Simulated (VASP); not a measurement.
Input of a VASP 6.6.1 run:

Contents of INCAR:

```
PREC = Accurate
ENCUT = 520
EDIFF = 1E-8
ISMEAR = -1
SIGMA = 0.03
LREAL = F
LASPH = T
NELM = 100
ALGO = Normal
ISIF = 2
LWAVE = F
LCHARG = F
GGA = PE
LEFG = T
NBANDS = 11
```

File KPOINTS:

```
regular mesh
0
Gamma
  13 13 13
```

File POSCAR:

```
Pd
1.0
    2.6394488800      0.0000000000      0.0000000000
    0.0000000000      2.6394488800      0.0000000000
    0.0000000000      0.0000000000      2.5606626606
Pd
1
Direct
    0.0000000000      0.0000000000      0.0000000000
```

Potentials or basis: VASP PAW PBE potentials, release 64 (Pd).

Command:

```bash
$ cat potpaw_PBE.64/Pd/POTCAR > POTCAR
$ mpirun -np 1 vasp_std > vasp.out
```

Question: Estimate the pressure.

Answer: 0.0 GPa.

Question: What does it give for the band gap on the k mesh?

Answer: Zero (band 5 reaches 8.32 eV, above the bottom of band 6 at 6.54 eV).

Electric field gradients, principal values (V/Å²):
```csv
atom,least,middle,greatest (by size)
1 Pd,-3.169,-3.169,6.338
```

Caveat: without QUAD_EFG the Cq values of the log hold for a quadrupole moment of 1 mb, not for the nuclei.

Time and hardware: the VASP run behind this took 15 s of wall time on one MPI rank of AMD EPYC 9R45 (Zen 5). The host was shared, so the time is rough.
